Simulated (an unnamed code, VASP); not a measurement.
**CuCl: VASP beside the unnamed code**

```
Cu Cl
1.0
     0.00000    2.70503    2.70503
     2.67824    0.02678    2.67824
     2.67824    2.67824    0.02678
Cu Cl
1 1
Direct
  0.00000 0.00000 0.00000
  0.75000 0.75000 0.75000
```

Change from the starting cell: strain e4 = +0.02, atoms carried along.

Alike in both runs: task single point; functional r2SCAN; k mesh 12 × 12 × 12; occupations gaussian, width 0.05 eV; no spin polarisation.

```csv
,VASP,unnamed code
version,VASP 6.6.1,unnamed code
potentials or method,"VASP PAW PBE potentials, release 64 (Cu, Cl), cutoff 660 eV","scalar-relativistic, plane waves, PAW"
valence electrons in the cell,18,26
```

```csv
,VASP,unnamed code,unnamed code less VASP
gap on the k mesh at the Fermi level (eV),0.94,0.95,+0.015
least direct gap on the mesh (eV),0.94,0.95,+0.015
pressure (GPa),0.1,0.1,-0.05
"traceless stress, the component that is largest in VASP (GPa)",-0.87,-0.87,-0.003
rms of the force components (eV/Å),0.044,0.045,+0.0010
```

VASP's potentials were made for PBE, not for r2SCAN. Atom by atom the forces differ by 0.001 eV/Å (rms over components). VASP's potentials hold 18 valence electrons a cell and the unnamed code's 26, so a difference there can come from the potentials and not from the codes.

Cost of the runs:

- unnamed code: 4.4 s of wall time on 4 threads of an Intel Xeon 6975P-C (Granite Rapids), started by `dft run input.yaml --threads 4 --pin off --max-ram 7168MiB --backend cpu --events-out ev --progress --plain --runs-dir out`.

Each run was timed once on a host shared with other jobs, which can slow it. A run may also have computed things that aren't shown. The unnamed code was a development build. These times show the scale of the cost.
